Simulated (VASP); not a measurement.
# Be2B3 (P6/mmm) in VASP: single point with PBE

Aim: the single point of Be2B3 with PBE.

Program: VASP 6.6.1. These are calculated values, not measurements. Logs are shortened: lines on timing, memory, paths and dates and some standing lists are left out, and cuts for length are marked.

**1. The cell of the first run**

The structure is hexagonal, space group P6/mmm (No. 191). Conventional cell: a = 3.290 Å, b = 3.290 Å, c = 3.377 Å, α = 90.00°, β = 90.00°, γ = 120.00°. Within 2.1 Å of Be (site symmetry 6mm) lie 2 Be at 1.61 to 1.77 Å and 6 B at 1.83 Å. Within 2.2 Å of B (site symmetry mmm) lie 4 B at 1.65 Å and 4 Be at 1.83 Å.

The cell was generated, and may not be a known phase.

**2. Single point, PBE**

Contents of INCAR:

```
SYSTEM = Be2B3
ALGO = Normal
EDIFF = 1E-6
ENCUT = 600
GGA = PE
GGA_COMPAT = .FALSE.
ISIF = 2
ISMEAR = 0
LASPH = .TRUE.
LCHARG = .TRUE.
LELF = .TRUE.
LREAL = .FALSE.
LVHAR = .TRUE.
LWAVE = .FALSE.
NBANDS = 14
NELM = 120
PREC = Accurate
SIGMA = 0.1
```

Contents of KPOINTS:

```
k-points
0
G
  6 6 6
  0 0 0
```

Contents of POSCAR:

```
Be2B3
1.0
    3.2902913100      0.0000000000      0.0000000000
   -1.6451456600      2.8494758600      0.0000000000
    0.0000000000      0.0000000000      3.3767583500
Be B
2 3
Direct
    0.0000000000      0.0000000000      0.2621064100
    0.0000000000      0.0000000000      0.7378935900
    0.5000000000      0.0000000000      0.5000000000
    0.0000000000      0.5000000000      0.5000000000
    0.5000000000      0.5000000000      0.5000000000
```

Potentials or basis: VASP PAW PBE potentials, release 64 (Be, B).

Started as:

```bash
> cat potpaw_PBE.64/Be/POTCAR potpaw_PBE.64/B/POTCAR > POTCAR
> mpirun -np 1 vasp_std > vasp.out
```

OUTCAR:

```text
SYSTEM = Be2B3
   EDIFF = 1E-6
   ENCUT = 600
   GGA = PE
   ISIF = 2
   ISMEAR = 0
   LASPH = .TRUE.
   LREAL = .FALSE.
   NELM = 120
   PREC = Accurate

 ion  position               nearest neighbor table
   1  0.000  0.000  0.262-   2 1.61   2 1.77   5 1.83   5 1.83   3 1.83   3 1.83   4 1.83   4 1.83

   2  0.000  0.000  0.738-   1 1.61   1 1.77   5 1.83   5 1.83   3 1.83   3 1.83   4 1.83   4 1.83

   3  0.500  0.000  0.500-   4 1.65   4 1.65   5 1.65   5 1.65   1 1.83   1 1.83   2 1.83   2 1.83

   4  0.000  0.500  0.500-   3 1.65   3 1.65   5 1.65   5 1.65   1 1.83   2 1.83   1 1.83   2 1.83

   5  0.500  0.500  0.500-   4 1.65   4 1.65   3 1.65   3 1.65   1 1.83   2 1.83   1 1.83   2 1.83

  LATTYP: Found a hexagonal cell.
 ALAT       =     3.2902913100
 C/A-ratio  =     1.0262794482

  Lattice vectors:

 A1 = (   3.2902913100,   0.0000000000,   0.0000000000)
 A2 = (  -1.6451456600,   2.8494758600,   0.0000000000)
 A3 = (   0.0000000000,   0.0000000000,   3.3767583500)

Analysis of symmetry for initial positions (statically):
=====================================================================
 Subroutine PRICEL returns:
 Original cell was already a primitive cell.

 Routine SETGRP: Setting up the symmetry group for a
 hexagonal supercell.

 Subroutine GETGRP returns: Found 24 space group operations
 (whereof 24 operations were pure point group operations)
 out of a pool of 24 trial point group operations.

The static configuration has the point symmetry D_6h.

Analysis of symmetry for dynamics (positions and initial velocities):
=====================================================================
 Subroutine PRICEL returns:
 Original cell was already a primitive cell.

 Routine SETGRP: Setting up the symmetry group for a
 hexagonal supercell.

 Subroutine GETGRP returns: Found 24 space group operations
 (whereof 24 operations were pure point group operations)
 out of a pool of 24 trial point group operations.

The dynamic configuration has the point symmetry D_6h.

 Subroutine INISYM returns: Found 24 space group operations
 (whereof 24 operations are pure point group operations),
 and found     1 'primitive' translations

----------------------------------------------------------------------------------------

                                     Primitive cell

  volume of cell :      31.6592

  direct lattice vectors                    reciprocal lattice vectors
     3.290291310  0.000000000  0.000000000     0.303924457  0.175470868  0.000000000
    -1.645145660  2.849475860  0.000000000     0.000000000  0.350941734  0.000000000
     0.000000000  0.000000000  3.376758350     0.000000000  0.000000000  0.296142009

  length of vectors
     3.290291310  3.290291312  3.376758350     0.350941734  0.350941734  0.296142009

  position of ions in fractional coordinates (direct lattice)
     0.000000000  0.000000000  0.262106410
     0.000000000  0.000000000  0.737893590
     0.500000000  0.000000000  0.500000000
     0.000000000  0.500000000  0.500000000
     0.500000000  0.500000000  0.500000000

  ion indices of the primitive-cell ions
   primitive index   ion index
                 1           1
                 2           2
                 3           3
                 4           4
                 5           5

----------------------------------------------------------------------------------------

 KPOINTS: k-points

Automatic generation of k-mesh.
 Grid dimensions read from file:
 generate k-points for:    6    6    6

 Generating k-lattice:

  Cartesian coordinates                     Fractional coordinates (reciprocal lattice)
     0.050654076  0.029245145  0.000000000     0.166666667  0.000000000  0.000000000
     0.000000000  0.058490289  0.000000000     0.000000000  0.166666667  0.000000000
     0.000000000  0.000000000  0.049357001     0.000000000  0.000000000  0.166666667

  Length of vectors
     0.058490289  0.058490289  0.049357001

  Shift w.r.t. Gamma in fractional coordinates (k-lattice)
     0.000000000  0.000000000  0.000000000

 Subroutine IBZKPT returns following result:
 ===========================================

 Found     28 irreducible k-points:

 Following reciprocal coordinates:
            Coordinates               Weight
  0.000000  0.000000  0.000000      1.000000
  0.166667  0.000000  0.000000      6.000000
  0.333333 -0.000000  0.000000      6.000000
  0.500000 -0.000000  0.000000      3.000000
  0.166667  0.166667  0.000000      6.000000
  0.333333  0.166667  0.000000     12.000000
[... 16 lines left out ...]
  0.166667  0.000000  0.500000      6.000000
  0.333333 -0.000000  0.500000      6.000000
 [... further k-points ...]
   k-points           NKPTS =     28   k-points in BZ     NKDIM =     28   number of bands    NBANDS=     14
   number of dos      NEDOS =    301   number of ions     NIONS =      5
   total plane-waves  NPLWV =  21952
   dimension x,y,z NGX =    28 NGY =   28 NGZ =   28
   dimension x,y,z NGXF=    56 NGYF=   56 NGZF=   56
   ions per type =               2   3
   NGX,Y,Z   is equivalent  to a cutoff of  14.15, 14.15, 13.79 a.u.
   NGXF,Y,Z  is equivalent  to a cutoff of  28.29, 28.29, 27.57 a.u.
 SYSTEM =  Be2B3
   PREC   = accura    normal or accurate (medium, high low for compatibility)
   ISTART =      0    job   : 0-new  1-cont  2-samecut
   ICHARG =      2    charge: 1-file 2-atom 10-const
   ISPIN  =      1    spin polarized calculation?
   LNONCOLLINEAR =      F non collinear calculations
   LSORBIT =      F    spin-orbit coupling
   LASPH  =      T    aspherical Exc in radial PAW
   ENCUT  =  600.0 eV  44.10 Ry    6.64 a.u.   6.57  6.57  6.74*2*pi/ulx,y,z
   NELM   =    120;   NELMIN=  2; NELMDL= -5     # of ELM steps
   EDIFF  = 0.1E-05   stopping-criterion for ELM
   LREAL  =      F    real-space projection
[... 7 lines left out ...]
   TEBEG  =    0.0;   TEEND  =   0.0 temperature during run
   PSTRESS=    0.0 pullay stress
   NELECT =      13.0000    total number of electrons
   NUPDOWN=      -1.0000    fix difference up-down
   EMIN   =  10.00;   EMAX   =-10.00  energy-range for DOS
   EFERMI =   0.00;   METHOD = LEGACY
   ISMEAR =     0;   SIGMA  =   0.10  broadening in eV -4-tet -1-fermi 0-gaus
   EFERMI_NEDOS =   21; number of points for ismear=-14 and -15
   IALGO  =     38    algorithm
   IMIX   =      4    mixing-type and parameters
     AMIX     =   0.40;   BMIX     =  1.00
     AMIX_MAG =   1.60;   BMIX_MAG =  1.00
  volume/ion in A,a.u.               =       6.33        42.73
  Fermi-wavevector in a.u.,A,eV,Ry     =   1.216810  2.299438 20.145154  1.480627
  Thomas-Fermi vector in A             =   2.352152
   LORBIT       =      0    0 simple, 1 ext, 2 COOP (PROOUT), +10 PAW based schemes
   GGA     = PE    functional components
   LHFCALC =     F    Hartree Fock is set to
   AEXX    =    0.0000 exact exchange contribution
   IVDW    =     0    specifies the selected vdW correction
   LEPSILON=     F    determine dielectric tensor
   LRPA    =     F    only Hartree local field effects (RPA)
 non-spin polarized calculation
 Gauss-broadening in eV      SIGMA  =   0.10
  energy-cutoff  :      600.00
  volume of cell :       31.66
 maximum number of plane-waves:      1081
 NGX is ok and might be reduce to    28

 number of electron      13.0000000 magnetization

 Free energy of the ion-electron system (eV)
  ---------------------------------------------------
  ext. energy  EPLUGINS =         0.00000000
  ---------------------------------------------------
  free energy    TOTEN  =       -22.44447376 eV

  energy without entropy =      -22.43772520  energy(sigma->0) =      -22.44109948

 E-fermi :   8.8882     XC(G=0): -11.6910

 val. band max:        8.5941351415   @ k =   0.5000  -0.0000   0.5000
 cond. band min:       8.9065246751   @ k =   0.1667   0.0000   0.3333
 fundamental gap:      0.3123895336
 Fermi energy:         8.8881868341

 k-point     1 :       0.0000    0.0000    0.0000
  band No.  band energies     occupation
      1      -9.0532      2.00000
      2      -0.8390      2.00000
      3       0.5602      2.00000
      4       0.5602      2.00000
      5       2.2052      2.00000
      6       4.9094      2.00000
      7       9.9465      0.00000
      8       9.9465      0.00000
      9      12.0038      0.00000
     10      14.9026      0.00000
     11      14.9026      0.00000
     12      17.4443      0.00000
     13      17.4443      0.00000
     14      20.0983      0.00000

 k-point     2 :       0.1667    0.0000    0.0000
  band No.  band energies     occupation
      1      -8.7240      2.00000
      2      -1.5924      2.00000
      3      -0.1560      2.00000
      4       0.4820      2.00000
      5       2.5531      2.00000
      6       5.4244      2.00000
      7      10.4414      0.00000
      8      10.9000      0.00000
      9      12.3852      0.00000
     10      13.2939      0.00000
     11      13.5343      0.00000
     12      17.5804      0.00000
     13      18.8460      0.00000
     14      19.6292      0.00000

 k-point     3 :       0.3333   -0.0000    0.0000
  band No.  band energies     occupation
      1      -7.7425      2.00000
      2      -3.8606      2.00000
      3      -0.4425      2.00000
      4       0.3334      2.00000
      5       3.5279      2.00000
      6       6.4295      2.00000
      7       9.2479      0.00000
      8      11.4045      0.00000
      9      11.6879      0.00000
     10      12.2175      0.00000
     11      15.9228      0.00000
     12      17.1876      0.00000
     13      19.2874      0.00000
     14      20.1036      0.00000
[... 324 lines left out ...]
 k-point    23 :       0.1667    0.0000    0.5000
  band No.  band energies     occupation
      1      -8.1447      2.00000
      2      -1.3283      2.00000
      3      -1.2142      2.00000
      4       0.1783      2.00000
      5       0.9558      2.00000
      6       8.9777      0.20567
      7      10.5254      0.00000
      8      11.2790      0.00000
      9      11.3091      0.00000
     10      11.9795      0.00000
     11      12.9270      0.00000
     12      15.5571      0.00000
     13      16.0971      0.00000
     14      21.7803      0.00000

 k-point    24 :       0.3333   -0.0000    0.5000
  band No.  band energies     occupation
      1      -7.1807      2.00000
      2      -3.4371      2.00000
      3      -0.2373      2.00000
      4      -0.0142      2.00000
      5       0.9118      2.00000
      6       5.4207      2.00000
      7       9.0792      0.00690
      8      11.5094      0.00000
      9      12.1843      0.00000
     10      12.7762      0.00000
     11      17.3811      0.00000
     12      18.1438      0.00000
     13      19.7173      0.00000
     14      20.1853      0.00000

 [... further k-points ...]
[... 5 lines left out ...]
  --------------------------------------------------------------------------------------
  -------------------------------------------------------------------------------------
  Total       11.0375537     11.0375537     17.4853443     -0.0000000      0.0000000     -0.0000000
  in kB      558.5783488    558.5783487    884.8821929     -0.0000010      0.0000000     -0.0000000
  external PRESSURE =     667.3462968 kB  Pullay stress =       0.0000000 kB

 VOLUME and BASIS-vectors are now :
 -----------------------------------------------------------------------------
  energy-cutoff  :      600.00
  volume of cell :       31.66
      direct lattice vectors                 reciprocal lattice vectors
     3.290291310  0.000000000  0.000000000     0.303924457  0.175470868  0.000000000
    -1.645145660  2.849475860  0.000000000     0.000000000  0.350941734  0.000000000
     0.000000000  0.000000000  3.376758350     0.000000000  0.000000000  0.296142009

 POSITION                                       TOTAL-FORCE (eV/Angst)
 -----------------------------------------------------------------------------------
      0.00000      0.00000      0.88507        -0.000000      0.000000     -4.831468
      0.00000      0.00000      2.49169         0.000000     -0.000000      4.831468
      1.64515      0.00000      1.68838        -0.000000      0.000000      0.000000
     -0.82257      1.42474      1.68838        -0.000000      0.000000      0.000000
      0.82257      1.42474      1.68838        -0.000000      0.000000      0.000000
 -----------------------------------------------------------------------------------
    total drift:                                0.000000      0.000000      0.000000

  FREE ENERGIE OF THE ION-ELECTRON SYSTEM (eV)
  ---------------------------------------------------
  free  energy   TOTEN  =       -22.4444737625 eV

  energy  without entropy=      -22.4377251967  energy(sigma->0) =      -22.44109948
```

Wall time 13 s (1 thread of Intel Xeon (Emerald Rapids), shared host); peak memory 0.15 GiB.

Results:

* Free energy: -22.4445 eV
* Pressure: 66.7 GPa
* Largest force: 4.831 eV/Å
* Band gap on the k mesh: zero (an odd number of electrons rules out a gap without spin polarisation)

Forces on the atoms (eV/Å):
```
Be   0.000  0.000 -4.831
Be   0.000  0.000  4.831
B    0.000  0.000  0.000
B    0.000  0.000  0.000
B    0.000  0.000  0.000
```

Caveat: the k points lie up to 0.37 Å⁻¹ apart, too coarse for converged energies and pressures of a metal; an odd number of electrons without spin polarisation forces a metal; a magnetic or distorted state may lie lower.

The gap in the log of VASP goes by the Fermi energy; the results here count the filled bands.